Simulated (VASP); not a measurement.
# SnTeSe in VASP: further runs

Runs on SnTeSe. Level: PBE+D3(BJ). Tasks: single point.

Everything below comes from runs of VASP 6.6.1. Logs are shortened: lines on timing, memory, paths and dates and some standing lists are left out, and cuts for length are marked.

**1. The cell of the first run**

The cell holds a slab with vacuum, 3 atoms: a = 3.830 Å, b = 3.830 Å, c = 32.000 Å, α = 90.00°, β = 90.00°, γ = 120.00°.

**2. Single point, PBE+D3(BJ)**

File INCAR:

```
SYSTEM = SnTeSe
PREC = Accurate
ENCUT = 400
EDIFF = 1E-6
ISMEAR = 0
SIGMA = 0.1
LREAL = .FALSE.
LASPH = .TRUE.
NELM = 120
ALGO = Normal
ISIF = 2
LWAVE = .FALSE.
LCHARG = .FALSE.
LDIPOL = .TRUE.
IDIPOL = 3
DIPOL = 0.5 0.5 0.500
GGA = PE
IVDW = 12
NBANDS = 20
GGA_COMPAT = .FALSE.
NELMDL = -8
```

File KPOINTS:

```
regular mesh
0
G
  12 12 1
  0 0 0
```

File POSCAR:

```
SnTeSe
1.0
    3.8300000000      0.0000000000      0.0000000000
   -1.9150000000      3.3168772965      0.0000000000
    0.0000000000      0.0000000000     32.0000000000
Sn Se Te
1 1 1
Direct
    0.0000000000      0.0000000000      0.5031190974
    0.3333333333      0.6666666667      0.5529021037
    0.6666666667      0.3333333333      0.4440583537
```

Potentials or basis: VASP PAW PBE potentials, release 64 (Sn_d, Se, Te).

Launch:

```console
$ cat potpaw_PBE.64/Sn_d/POTCAR potpaw_PBE.64/Se/POTCAR potpaw_PBE.64/Te/POTCAR > POTCAR
$ mpirun -np 1 vasp_std > vasp.out
```

OUTCAR:

```text
SYSTEM = SnTeSe
   PREC = Accurate
   ENCUT = 400
   EDIFF = 1E-6
   ISMEAR = 0
   LREAL = .FALSE.
   LASPH = .TRUE.
   NELM = 120
   ISIF = 2
   GGA = PE
   IVDW = 12
   NELMDL = -8
 IVDW          = 12

 ion  position               nearest neighbor table
   1  0.000  0.000  0.503-   2 2.73   2 2.73   2 2.73   3 2.91   3 2.91   3 2.91
   2  0.333  0.667  0.553-   1 2.73   1 2.73   1 2.73
   3  0.667  0.333  0.444-   1 2.91   1 2.91   1 2.91

  LATTYP: Found a hexagonal cell.
 ALAT       =     3.8300000000
 C/A-ratio  =     8.3550913838

  Lattice vectors:

 A1 = (   3.8300000000,   0.0000000000,   0.0000000000)
 A2 = (  -1.9150000000,   3.3168772965,   0.0000000000)
 A3 = (   0.0000000000,   0.0000000000,  32.0000000000)

Analysis of symmetry for initial positions (statically):
=====================================================================
 Subroutine PRICEL returns:
 Original cell was already a primitive cell.

 Routine SETGRP: Setting up the symmetry group for a
 hexagonal supercell.

 Subroutine GETGRP returns: Found  6 space group operations
 (whereof  6 operations were pure point group operations)
 out of a pool of 24 trial point group operations.

The static configuration has the point symmetry C_3v.

Analysis of symmetry for dynamics (positions and initial velocities):
=====================================================================
 Subroutine PRICEL returns:
 Original cell was already a primitive cell.

 Routine SETGRP: Setting up the symmetry group for a
 hexagonal supercell.

 Subroutine GETGRP returns: Found  6 space group operations
 (whereof  6 operations were pure point group operations)
 out of a pool of 24 trial point group operations.

The dynamic configuration has the point symmetry C_3v.

 Subroutine INISYM returns: Found  6 space group operations
 (whereof  6 operations are pure point group operations),
 and found     1 'primitive' translations

----------------------------------------------------------------------------------------

                                     Primitive cell

  volume of cell :     406.5165

  direct lattice vectors                    reciprocal lattice vectors
     3.830000000  0.000000000  0.000000000     0.261096606  0.150744196  0.000000000
    -1.915000000  3.316877296  0.000000000     0.000000000  0.301488391  0.000000000
     0.000000000  0.000000000 32.000000000     0.000000000  0.000000000  0.031250000

  length of vectors
     3.830000000  3.830000000 32.000000000     0.301488391  0.301488391  0.031250000

  position of ions in fractional coordinates (direct lattice)
     0.000000000  0.000000000  0.503119097
[... 81 lines left out ...]
   ISYM   =      2    0-nonsym 1-usesym 2-fastsym
   POTIM  = 0.5000    time-step for ionic-motion
   TEBEG  =    0.0;   TEEND  =   0.0 temperature during run
   PSTRESS=    0.0 pullay stress
   NELECT =      26.0000    total number of electrons
   NUPDOWN=      -1.0000    fix difference up-down
   EMIN   =  10.00;   EMAX   =-10.00  energy-range for DOS
   EFERMI =   0.00;   METHOD = LEGACY
   ISMEAR =     0;   SIGMA  =   0.10  broadening in eV -4-tet -1-fermi 0-gaus
   EFERMI_NEDOS =   21; number of points for ismear=-14 and -15
   IALGO  =     38    algorithm
   IMIX   =      4    mixing-type and parameters
     AMIX     =   0.40;   BMIX     =  1.00
     AMIX_MAG =   1.60;   BMIX_MAG =  1.00
  volume/ion in A,a.u.               =     135.51       914.44
  Fermi-wavevector in a.u.,A,eV,Ry     =   0.654696  1.237197  5.831828  0.428627
  Thomas-Fermi vector in A             =   1.725337
   LORBIT       =      0    0 simple, 1 ext, 2 COOP (PROOUT), +10 PAW based schemes
   GGA     = PE    functional components
   LHFCALC =     F    Hartree Fock is set to
   AEXX    =    0.0000 exact exchange contribution
   IVDW    =    12    specifies the selected vdW correction
   LEPSILON=     F    determine dielectric tensor
   LRPA    =     F    only Hartree local field effects (RPA)
 non-spin polarized calculation
 Gauss-broadening in eV      SIGMA  =   0.10
  energy-cutoff  :      400.00
  volume of cell :      406.52
 maximum number of plane-waves:      7410
 NGX is ok and might be reduce to    28
   NGX = 13   NGY = 13   NGZ =105

 number of electron      26.0000000 magnetization

 dipolmoment           0.000000      0.000000      0.027010 electrons x Angstroem

 Free energy of the ion-electron system (eV)
  ---------------------------------------------------
  ext. energy  EPLUGINS =         0.00000000
  ---------------------------------------------------
  free energy    TOTEN  =       -10.91796640 eV

  energy without entropy =      -10.91239418  energy(sigma->0) =      -10.91518029

 E-fermi :  -2.6483     XC(G=0):  -2.3274

 val. band max:       -2.6716370617   @ k =   0.1667  -0.0000   0.0000
 cond. band min:      -2.5680933725   @ k =   0.4167   0.0833   0.0000
 fundamental gap:      0.1035436893
 Fermi energy:        -2.6482554765

 k-point     1 :       0.0000    0.0000    0.0000
  band No.  band energies     occupation
      1     -24.4822      2.00000
      2     -24.4822      2.00000
      3     -24.4358      2.00000
      4     -24.4297      2.00000
      5     -24.4297      2.00000
      6     -16.6355      2.00000
[... 426 lines left out ...]
     19       5.0678      0.00000
     20       5.1627      0.00000

------------------------ aborting loop because EDIFF is reached ----------------------------------------

 vacuum level on the upper side and lower side of the slab       (xc-potential included)         0.183        -0.194

 Edisp (eV)   -0.86200

 E8    (eV) :    -0.4147

  FORCE on cell =-STRESS in cart. coord.  units (eV):
  Direction    XX          YY          ZZ          XY          YZ          ZX
  --------------------------------------------------------------------------------------
  -------------------------------------------------------------------------------------
  Total       1.69193     1.69193     0.29591     0.00000     0.00000     0.00000
  in kB       6.66828     6.66828     1.16624     0.00000     0.00000     0.00000
  external pressure =        4.83 kB  Pullay stress =        0.00 kB

 VOLUME and BASIS-vectors are now :
 -----------------------------------------------------------------------------
  energy-cutoff  :      400.00
  volume of cell :      406.52
      direct lattice vectors                 reciprocal lattice vectors
     3.830000000  0.000000000  0.000000000     0.261096606  0.150744196  0.000000000
    -1.915000000  3.316877296  0.000000000     0.000000000  0.301488391  0.000000000
     0.000000000  0.000000000 32.000000000     0.000000000  0.000000000  0.031250000

 POSITION                                       TOTAL-FORCE (eV/Angst)
 -----------------------------------------------------------------------------------
      0.00000      0.00000     16.09981        -0.000000      0.000000      0.088916
     -0.00000      2.21125     17.69287         0.000000     -0.000000      0.044053
      1.91500      1.10563     14.20987        -0.000000      0.000000     -0.132969
 -----------------------------------------------------------------------------------
    total drift:                               -0.000000     -0.000000     -0.002554

  FREE ENERGIE OF THE ION-ELECTRON SYSTEM (eV)
  ---------------------------------------------------
  free  energy   TOTEN  =       -11.7799629490 eV

  energy  without entropy=      -11.7743907255  energy(sigma->0) =      -11.77717684

 vacuum level on the upper side and lower side of the slab         2.411         2.026
```

OSZICAR:

```text
N       E                     dE             d eps       ncg     rms          rms(c)
DAV:   1     0.159691799663E+03    0.15969E+03   -0.92876E+03   912   0.792E+02
DAV:   2     0.624248770688E+01   -0.15345E+03   -0.14890E+03  1024   0.197E+02
DAV:   3    -0.106152177607E+02   -0.16858E+02   -0.16789E+02  1024   0.763E+01
DAV:   4    -0.110821854950E+02   -0.46697E+00   -0.46595E+00  1048   0.151E+01
[... 17 lines left out ...]
DAV:  22    -0.109179590978E+02   -0.13920E-04   -0.27310E-07   824   0.211E-03    0.124E-03
DAV:  23    -0.109179628197E+02   -0.37219E-05   -0.68088E-08   844   0.102E-03    0.103E-03
DAV:  24    -0.109179649384E+02   -0.21187E-05   -0.33793E-08   784   0.608E-04    0.497E-04
DAV:  25    -0.109179661490E+02   -0.12106E-05   -0.22147E-08   764   0.815E-04    0.337E-04
DAV:  26    -0.109179663995E+02   -0.25054E-06   -0.22232E-09   732   0.271E-04
   1 F= -.11779963E+02 E0= -.11777177E+02  d E =-.557222E-02
```

stdout:

```text
POSCAR found type information on POSCAR SnSeTe
 POSCAR found :  3 types and       3 ions
 scaLAPACK will be used
 LDA part: xc-table for (Slater+PW92), standard interpolation
 POSCAR, INCAR and KPOINTS ok, starting setup
 FFT: planning ... GRIDC
 FFT: planning ... GRID_SOFT
 FFT: planning ... GRID
 WAVECAR not read
 entering main loop
```

Run time: 6.3 min. Hardware: 1 thread of Intel Xeon 8481C, shared host; peak memory 0.48 GiB.

What came out:

```
Free energy                : -11.7800 eV
Largest force              : 0.133 eV/Å
Band gap on the k mesh     : zero (bands 13 and 14 overlap by 0.54 eV)
Dispersion energy per atom : -0.287 eV
```

Forces in eV/Å, atoms in the order of the input:
```
Sn   0.000  0.000  0.089
Se   0.000  0.000  0.044
Te   0.000  0.000 -0.133
```

Levels at points of the mesh, in eV from the Fermi level:
| k point | band 9 | band 10 | band 11 | band 12 | band 13 | band 14 | band 15 | band 16 | band 17 | band 18 |
| --- | --- | --- | --- | --- | --- | --- | --- | --- | --- | --- |
| (0.00, 0.00, 0.00) | -2.30 | -1.18 | -1.18 | 0.26 | 0.26 | 0.85 | 3.00 | 3.75 | 3.75 | 4.30 |
| (0.50, 0.00, 0.00) | -5.19 | -3.23 | -2.68 | -1.69 | -0.69 | -0.28 | 3.19 | 3.64 | 4.18 | 4.54 |

Caveat: spin-orbit coupling is left out, which moves the levels of the heavy elements.

**3. Single point, PBE+D3(BJ)**

This run uses another cell than the first one.

File INCAR:

```
SYSTEM = SnTeSe
  PREC = Accurate
  ENCUT = 400
  EDIFF = 1E-6
  ISMEAR = 0
  SIGMA = 0.1
  LREAL = .FALSE.
  LASPH = .TRUE.
  NELM = 120
  ALGO = Normal
  ISIF = 2
  LWAVE = .FALSE.
  LCHARG = .FALSE.
  LDIPOL = .TRUE.
  IDIPOL = 3
  DIPOL = 0.5 0.5 0.500
  GGA = PE
  IVDW = 12
  NBANDS = 20
  GGA_COMPAT = .FALSE.
  NELMDL = -8
```

KPOINTS is that of step 2.

File POSCAR:

```
SnTeSe
1.0
    3.7770000000      0.0000000000      0.0000000000
   -1.8885000000      3.2709779501      0.0000000000
    0.0000000000      0.0000000000     32.0000000000
Sn Se Te
1 1 1
Direct
    0.0000000000      0.0000000000      0.5031190974
    0.3333333333      0.6666666667      0.5529021037
    0.6666666667      0.3333333333      0.4440583537
```

Potentials or basis: VASP PAW PBE potentials, release 64 (Sn_d, Se, Te).

Launch:

```console
$ cat potpaw_PBE.64/Sn_d/POTCAR potpaw_PBE.64/Se/POTCAR potpaw_PBE.64/Te/POTCAR > POTCAR
$ mpirun -np 1 vasp_std > vasp.out
```

Run time: 3.5 min. Hardware: 1 thread of Intel Xeon 8481C, shared host; peak memory 0.5 GiB.

It converged, with:

```
Free energy                : -11.7163 eV
Largest force              : 0.334 eV/Å
Band gap on the k mesh     : zero (bands 13 and 14 overlap by 0.63 eV)
Dispersion energy per atom : -0.296 eV
```

Forces in eV/Å, atoms in the order of the input:
```
Sn   0.000  0.000  0.123
Se   0.000  0.000  0.211
Te   0.000  0.000 -0.334
```

Levels at points of the mesh, in eV from the Fermi level:
```
           k point  band 9  band 10  band 11  band 12  band 13  band 14  band 15  band 16  band 17  band 18
(0.00, 0.00, 0.00)   -2.50    -1.19    -1.19     0.31     0.31     0.94     3.09     3.82     3.82     4.21
(0.50, 0.00, 0.00)   -5.42    -3.40    -2.76    -1.83    -0.73    -0.32     3.18     3.51     4.06     4.57
```

Caveat: spin-orbit coupling is left out, which moves the levels of the heavy elements.

**4. Single point, PBE+D3(BJ)**

This run uses another cell than the first one.

File INCAR:

```
SYSTEM = SnTeSe
PREC = Accurate ; ENCUT = 400
EDIFF = 1E-6 ; ISMEAR = 0
SIGMA = 0.1 ; LREAL = .FALSE.
LASPH = .TRUE. ; NELM = 120
ALGO = Normal ; ISIF = 2
LWAVE = .FALSE. ; LCHARG = .FALSE.
LDIPOL = .TRUE. ; IDIPOL = 3
DIPOL = 0.5 0.5 0.500 ; GGA = PE
IVDW = 12 ; NBANDS = 20
GGA_COMPAT = .FALSE. ; NELMDL = -8
```

File KPOINTS:

```
Automatic mesh
0
G
  12 12 1
  0 0 0
```

File POSCAR:

```
SnTeSe
1.0
    3.9870000000      0.0000000000      0.0000000000
   -1.9935000000      3.4528432849      0.0000000000
    0.0000000000      0.0000000000     32.0000000000
Sn Se Te
1 1 1
Direct
    0.0000000000      0.0000000000      0.5028021147
    0.3333333333      0.6666666667      0.5491833537
    0.6666666667      0.3333333333      0.4477771037
```

Launch:

```console
$ cat potpaw_PBE.64/Sn_d/POTCAR potpaw_PBE.64/Se/POTCAR potpaw_PBE.64/Te/POTCAR > POTCAR
$ mpirun -np 1 vasp_std > vasp.out
```

Wall time 3.4 min (1 thread of Intel Xeon 8481C, shared host); peak memory 0.5 GiB.

It converged, with:

| Item | Value |
| --- | --- |
| Free energy | -11.7766 eV |
| Largest force | 0.628 eV/Å |
| Band gap on the k mesh | zero (bands 13 and 14 overlap by 0.01 eV) |
| Dispersion energy per atom | -0.271 eV |

Forces in eV/Å, atoms in the order of the input:
```
Sn   0.000  0.000 -0.161
Se   0.000  0.000  0.628
Te   0.000  0.000 -0.467
```

Levels at points of the mesh, in eV from the Fermi level:
```tsv
k point	band 9	band 10	band 11	band 12	band 13	band 14	band 15	band 16	band 17	band 18
(0.00, 0.00, 0.00)	-1.46	-1.36	-1.36	-0.02	-0.02	0.65	2.65	3.56	3.56	4.67
(0.50, 0.00, 0.00)	-4.71	-2.82	-2.64	-1.07	-0.59	-0.03	3.34	4.49	4.79	4.88
```

Caveat: spin-orbit coupling is left out, which moves the levels of the heavy elements.

**5. Overview**

```csv
cell,gap on the mesh (eV),largest force (eV/Å)
"a = 3.830, b = 3.830, c = 32.000 Å, angles 90.0, 90.0, 120.0°, 3 atoms, atomic positions A",none,0.13
"a = 3.777, b = 3.777, c = 32.000 Å, angles 90.0, 90.0, 120.0°, 3 atoms, atomic positions A",none,0.33
"a = 3.987, b = 3.987, c = 32.000 Å, angles 90.0, 90.0, 120.0°, 3 atoms, atomic positions B",none,0.63
```

Alike in all rows: task single point; level PBE+D3(BJ); potentials or basis VASP PAW PBE potentials, release 64 (Sn_d, Se, Te); no spin polarisation; k mesh 12 × 12 × 1; cutoff (eV) 400; smearing gaussian 0.1 eV.

Caveats: spin-orbit coupling is left out, which moves the levels of the heavy elements.

Absolute energies hang on the potentials; compare differences alone.

The gap in the log of VASP goes by the Fermi energy; the results here count the filled bands.